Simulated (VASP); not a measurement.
# Zr2O (P4_2/nnm) in VASP: single point with r2SCAN

Aim: the single point of Zr2O with r2SCAN.

All numbers are computed with VASP 6.6.1; they aren't measurements. Logs are shortened: lines on timing, memory, paths and dates and some standing lists are left out, and cuts for length are marked.

## Step 1: The cell of the first run

Symmetry: P4_2/nnm, No. 134, tetragonal system. The conventional cell has a = 5.233 Å, b = 5.233 Å, c = 4.458 Å, α = 90.00°, β = 90.00°, γ = 90.00°. Zr (site symmetry 2/m) has 2 O at 2.16 Å within 2.9 Å. O (site symmetry -42m) has 4 Zr at 2.16 Å within 2.9 Å.

## Step 2: Single point, r2SCAN (strain +0.080 along x and y, -0.080 along z)

Input file POSCAR:

```
Zr2O
1.0
    5.2333832088      0.0000000000      0.0000000000
    0.0000000000      5.2333832088      0.0000000000
    0.0000000000      0.0000000000      4.4580671778
Zr O
4 2
Direct
    0.2500000000      0.2500000000      0.7500000000
    0.7500000000      0.2500000000      0.2500000000
    0.2500000000      0.7500000000      0.2500000000
    0.7500000000      0.7500000000      0.7500000000
    0.0000000000      0.0000000000      0.0000000000
    0.5000000000      0.5000000000      0.5000000000
```

Input file INCAR.step1:

```
SYSTEM = Zr2O
PREC = Accurate
ENCUT = 520
ISMEAR = 0
SIGMA = 0.15
LREAL = .False.
LASPH = .True.
NELM = 80
NBANDS = 39
GGA = PE
ALGO = Normal
EDIFF = 1E-4
LWAVE = .True.
LCHARG = .False.
```

Input file INCAR.step2:

```
SYSTEM = Zr2O
PREC = Accurate
ENCUT = 520
EDIFF = 1E-6
ISMEAR = 0
SIGMA = 0.15
LREAL = .False.
LASPH = .True.
NELM = 80
ALGO = Normal
ISIF = 2
LWAVE = .False.
LCHARG = .False.
METAGGA = R2SCAN
LMIXTAU = .True.
NBANDS = 39
ISTART = 1
```

Input file KPOINTS:

```
Automatic mesh
0
Gamma
  10 10 10
  0 0 0
```

Potentials or basis: VASP PAW PBE potentials, release 64 (Zr_sv, O).

On the command line:

```sh
cat potpaw_PBE.64/Zr_sv/POTCAR potpaw_PBE.64/O/POTCAR > POTCAR
cp INCAR.step1 INCAR
mpirun -np 1 vasp_std > vasp.out
cp INCAR.step2 INCAR
mpirun -np 1 vasp_std > vasp.out
```

OUTCAR:

```text
SYSTEM = Zr2O
   PREC = Accurate
   ENCUT = 520
   EDIFF = 1E-6
   ISMEAR = 0
   LREAL = .False.
   LASPH = .True.
   NELM = 80
   ISIF = 2
   METAGGA = R2SCAN
   ISTART = 1

 ion  position               nearest neighbor table
   1  0.250  0.250  0.750-   5 2.16   6 2.16   2 3.44   3 3.44   2 3.44   3 3.44   3 3.44   3 3.44
                             2 3.44   2 3.44   4 3.70   4 3.70   4 3.70   4 3.70
   2  0.750  0.250  0.250-   5 2.16   6 2.16   1 3.44   4 3.44   1 3.44   4 3.44   4 3.44   4 3.44
                             1 3.44   1 3.44   3 3.70   3 3.70   3 3.70   3 3.70
   3  0.250  0.750  0.250-   5 2.16   6 2.16   1 3.44   4 3.44   1 3.44   4 3.44   1 3.44   1 3.44
                             4 3.44   4 3.44   2 3.70   2 3.70   2 3.70   2 3.70
   4  0.750  0.750  0.750-   5 2.16   6 2.16   2 3.44   3 3.44   2 3.44   3 3.44   2 3.44   2 3.44
                             3 3.44   3 3.44   1 3.70   1 3.70   1 3.70   1 3.70
   5  0.000  0.000  0.000-   1 2.16   2 2.16   3 2.16   4 2.16
   6  0.500  0.500  0.500-   1 2.16   2 2.16   3 2.16   4 2.16

  LATTYP: Found a simple tetragonal cell.
 ALAT       =     5.2333832088
 C/A-ratio  =     0.8518518518

  Lattice vectors:

 A1 = (   5.2333832088,   0.0000000000,   0.0000000000)
 A2 = (   0.0000000000,   5.2333832088,   0.0000000000)
 A3 = (   0.0000000000,   0.0000000000,   4.4580671778)

Analysis of symmetry for initial positions (statically):
=====================================================================
 Subroutine PRICEL returns:
 Original cell was already a primitive cell.

 Routine SETGRP: Setting up the symmetry group for a
 simple tetragonal supercell.

 Subroutine GETGRP returns: Found 16 space group operations
 (whereof  8 operations were pure point group operations)
 out of a pool of 16 trial point group operations.

The static configuration has the point symmetry D_2d.
 The point group associated with its full space group is D_4h.

Analysis of symmetry for dynamics (positions and initial velocities):
=====================================================================
 Subroutine PRICEL returns:
 Original cell was already a primitive cell.

 Routine SETGRP: Setting up the symmetry group for a
 simple tetragonal supercell.

 Subroutine GETGRP returns: Found 16 space group operations
 (whereof  8 operations were pure point group operations)
 out of a pool of 16 trial point group operations.

The dynamic configuration has the point symmetry D_2d.
 The point group associated with its full space group is D_4h.

 Subroutine INISYM returns: Found 16 space group operations
 (whereof  8 operations are pure point group operations),
 and found     1 'primitive' translations

----------------------------------------------------------------------------------------

                                     Primitive cell

  volume of cell :     122.0989

  direct lattice vectors                    reciprocal lattice vectors
     5.233383209  0.000000000  0.000000000     0.191080981  0.000000000  0.000000000
     0.000000000  5.233383209  0.000000000     0.000000000  0.191080981  0.000000000
     0.000000000  0.000000000  4.458067178     0.000000000  0.000000000  0.224312457

  length of vectors
     5.233383209  5.233383209  4.458067178     0.191080981  0.191080981  0.224312457

  position of ions in fractional coordinates (direct lattice)
     0.250000000  0.250000000  0.750000000
     0.750000000  0.250000000  0.250000000
     0.250000000  0.750000000  0.250000000
     0.750000000  0.750000000  0.750000000
     0.000000000  0.000000000  0.000000000
     0.500000000  0.500000000  0.500000000

  ion indices of the primitive-cell ions
   primitive index   ion index
                 1           1
                 2           2
                 3           3
                 4           4
                 5           5
                 6           6

----------------------------------------------------------------------------------------

 KPOINTS: Automatic mesh

Automatic generation of k-mesh.
 Grid dimensions read from file:
 generate k-points for:   10   10   10

 Generating k-lattice:

  Cartesian coordinates                     Fractional coordinates (reciprocal lattice)
     0.019108098  0.000000000  0.000000000     0.100000000  0.000000000  0.000000000
     0.000000000  0.019108098  0.000000000     0.000000000  0.100000000  0.000000000
     0.000000000  0.000000000  0.022431246     0.000000000  0.000000000  0.100000000

  Length of vectors
     0.019108098  0.019108098  0.022431246

  Shift w.r.t. Gamma in fractional coordinates (k-lattice)
     0.000000000  0.000000000  0.000000000

 Subroutine IBZKPT returns following result:
 ===========================================

 Found    126 irreducible k-points:

 Following reciprocal coordinates:
            Coordinates               Weight
  0.000000  0.000000  0.000000      1.000000
  0.100000  0.000000  0.000000      4.000000
  0.200000  0.000000  0.000000      4.000000
  0.300000  0.000000  0.000000      4.000000
  0.400000  0.000000  0.000000      4.000000
  0.500000  0.000000  0.000000      2.000000
[... 16 lines left out ...]
  0.100000  0.000000  0.100000      8.000000
  0.200000  0.000000  0.100000      8.000000
 [... further k-points ...]
   k-points           NKPTS =    126   k-points in BZ     NKDIM =    126   number of bands    NBANDS=     39
   number of dos      NEDOS =    301   number of ions     NIONS =      6
   total plane-waves  NPLWV =  57600
   dimension x,y,z NGX =    40 NGY =   40 NGZ =   36
   dimension x,y,z NGXF=    80 NGYF=   80 NGZF=   72
   ions per type =               4   2
   NGX,Y,Z   is equivalent  to a cutoff of  12.71, 12.71, 13.42 a.u.
   NGXF,Y,Z  is equivalent  to a cutoff of  25.41, 25.41, 26.85 a.u.
 SYSTEM =  Zr2O
   PREC   = accura    normal or accurate (medium, high low for compatibility)
   ISTART =      1    job   : 0-new  1-cont  2-samecut
   ICHARG =      0    charge: 1-file 2-atom 10-const
   ISPIN  =      1    spin polarized calculation?
   LNONCOLLINEAR =      F non collinear calculations
   LSORBIT =      F    spin-orbit coupling
   LASPH  =      T    aspherical Exc in radial PAW
   ENCUT  =  520.0 eV  38.22 Ry    6.18 a.u.   9.73  9.73  8.29*2*pi/ulx,y,z
   NELM   =     80;   NELMIN=  2; NELMDL=  0     # of ELM steps
   EDIFF  = 0.1E-05   stopping-criterion for ELM
   LREAL  =      F    real-space projection
   EDIFFG = 0.1E-04   stopping-criterion for IOM
   NSW    =      0    number of steps for IOM
   IBRION =     -1    ionic relax: 0-MD 1-quasi-New 2-CG
   NFREE  =      0    steps in history (QN), initial steepest desc. (CG)
   ISIF   =      2    stress and relaxation
   ISYM   =      2    0-nonsym 1-usesym 2-fastsym
   POTIM  = 0.5000    time-step for ionic-motion
   TEBEG  =    0.0;   TEEND  =   0.0 temperature during run
   PSTRESS=    0.0 pullay stress
   NELECT =      60.0000    total number of electrons
   NUPDOWN=      -1.0000    fix difference up-down
   EMIN   =  10.00;   EMAX   =-10.00  energy-range for DOS
   EFERMI =   0.00;   METHOD = LEGACY
   ISMEAR =     0;   SIGMA  =   0.15  broadening in eV -4-tet -1-fermi 0-gaus
   EFERMI_NEDOS =   21; number of points for ismear=-14 and -15
   IALGO  =     38    algorithm
   IMIX   =      4    mixing-type and parameters
     AMIX     =   0.40;   BMIX     =  1.00
     AMIX_MAG =   1.60;   BMIX_MAG =  1.00
  volume/ion in A,a.u.               =      20.35       137.33
  Fermi-wavevector in a.u.,A,eV,Ry     =   1.291878  2.441295 22.707411  1.668948
  Thomas-Fermi vector in A             =   2.423620
   LORBIT       =      0    0 simple, 1 ext, 2 COOP (PROOUT), +10 PAW based schemes
   METAGGA = R2SCAN    functional components
   LHFCALC =     F    Hartree Fock is set to
   AEXX    =    0.0000 exact exchange contribution
   IVDW    =     0    specifies the selected vdW correction
   LEPSILON=     F    determine dielectric tensor
   LRPA    =     F    only Hartree local field effects (RPA)
 non-spin polarized calculation
 Gauss-broadening in eV      SIGMA  =   0.15
  energy-cutoff  :      520.00
  volume of cell :      122.10
 maximum number of plane-waves:      3316
 NGX is ok and might be reduce to    40

 number of electron      59.9999998 magnetization

 Free energy of the ion-electron system (eV)
  ---------------------------------------------------
  ext. energy  EPLUGINS =         0.00000000
  ---------------------------------------------------
  free energy    TOTEN  =      -112.86491095 eV

  energy without entropy =     -112.77378546  energy(sigma->0) =     -112.81934820

 E-fermi :   7.4349     XC(G=0): -11.2345

 val. band max:        7.4343707342   @ k =   0.5000   0.2000   0.0000
 cond. band min:       7.4363522168   @ k =   0.4000   0.1000   0.2000
 fundamental gap:      0.0019814826
 Fermi energy:         7.4349352574

 k-point     1 :       0.0000    0.0000    0.0000
  band No.  band energies     occupation
      1     -43.7082      2.00000
      2     -43.6426      2.00000
      3     -43.6426      2.00000
      4     -43.6163      2.00000
      5     -21.9455      2.00000
      6     -21.1546      2.00000
[... 31 lines left out ...]
     38      10.9763      0.00000
     39      10.9763      0.00000

 k-point     2 :       0.1000    0.0000    0.0000
  band No.  band energies     occupation
      1     -43.7066      2.00000
      2     -43.6442      2.00000
      3     -43.6419      2.00000
      4     -43.6169      2.00000
      5     -21.9280      2.00000
      6     -21.1750      2.00000
[... 31 lines left out ...]
     38      10.9356      0.00000
     39      10.9639      0.00000

 k-point     3 :       0.2000    0.0000    0.0000
  band No.  band energies     occupation
      1     -43.7019      2.00000
      2     -43.6489      2.00000
      3     -43.6401      2.00000
      4     -43.6188      2.00000
      5     -21.8766      2.00000
      6     -21.2346      2.00000
[... 832 lines left out ...]
 k-point    23 :       0.1000    0.0000    0.1000
  band No.  band energies     occupation
      1     -43.7044      2.00000
      2     -43.6441      2.00000
      3     -43.6419      2.00000
      4     -43.6191      2.00000
      5     -21.9095      2.00000
      6     -21.1760      2.00000
[... 31 lines left out ...]
     38      10.8125      0.00000
     39      10.9353      0.00000

 k-point    24 :       0.2000    0.0000    0.1000
  band No.  band energies     occupation
      1     -43.6999      2.00000
      2     -43.6486      2.00000
      3     -43.6402      2.00000
      4     -43.6208      2.00000
      5     -21.8611      2.00000
      6     -21.2409      2.00000
[... 31 lines left out ...]
     38      10.6317      0.00000
     39      10.6967      0.00000

 [... further k-points ...]

------------------------ aborting loop because EDIFF is reached ----------------------------------------

  FORCE on cell =-STRESS in cart. coord.  units (eV):
  Direction    XX          YY          ZZ          XY          YZ          ZX
  --------------------------------------------------------------------------------------
  -------------------------------------------------------------------------------------
  Total       -9.3738887     -9.3738887     -2.5849095      0.0000000      0.0000000      0.0000000
  in kB     -123.0038468   -123.0038468    -33.9190944      0.0000000      0.0000000      0.0000000
  external PRESSURE =     -93.3089294 kB  Pullay stress =       0.0000000 kB

 VOLUME and BASIS-vectors are now :
 -----------------------------------------------------------------------------
  energy-cutoff  :      520.00
  volume of cell :      122.10
      direct lattice vectors                 reciprocal lattice vectors
     5.233383209  0.000000000  0.000000000     0.191080981  0.000000000  0.000000000
     0.000000000  5.233383209  0.000000000     0.000000000  0.191080981  0.000000000
     0.000000000  0.000000000  4.458067178     0.000000000  0.000000000  0.224312457

 POSITION                                       TOTAL-FORCE (eV/Angst)
 -----------------------------------------------------------------------------------
      1.30835      1.30835      3.34355        -0.000000      0.000000      0.000000
      3.92504      1.30835      1.11452        -0.000000     -0.000000      0.000000
      1.30835      3.92504      1.11452         0.000000     -0.000000     -0.000000
      3.92504      3.92504      3.34355         0.000000      0.000000     -0.000000
      0.00000      0.00000      0.00000         0.000000      0.000000      0.000000
      2.61669      2.61669      2.22903         0.000000      0.000000      0.000000
 -----------------------------------------------------------------------------------
    total drift:                                0.000000      0.000000      0.000000

  FREE ENERGIE OF THE ION-ELECTRON SYSTEM (eV)
  ---------------------------------------------------
  free  energy   TOTEN  =      -112.8649109465 eV

  energy  without entropy=     -112.7737854576  energy(sigma->0) =     -112.81934820
```

Wall time 51 min (1 thread of Oxide Virtual Turin-like, shared host); peak memory 0.53 GiB.

What came out:

```yaml
Free_energy: -112.8649 eV
Pressure: -9.3 GPa
Band_gap_on_the_k_mesh: zero (bands 30 and 31 overlap by 1.24 eV)
```

Caveat: the cell differs from its parent crystal (strain +0.080 along x and y, -0.080 along z); the stress differs along the axes, from -12 to -3 GPa; the PAW data sets were made with another functional, which shifts forces and pressure a little.
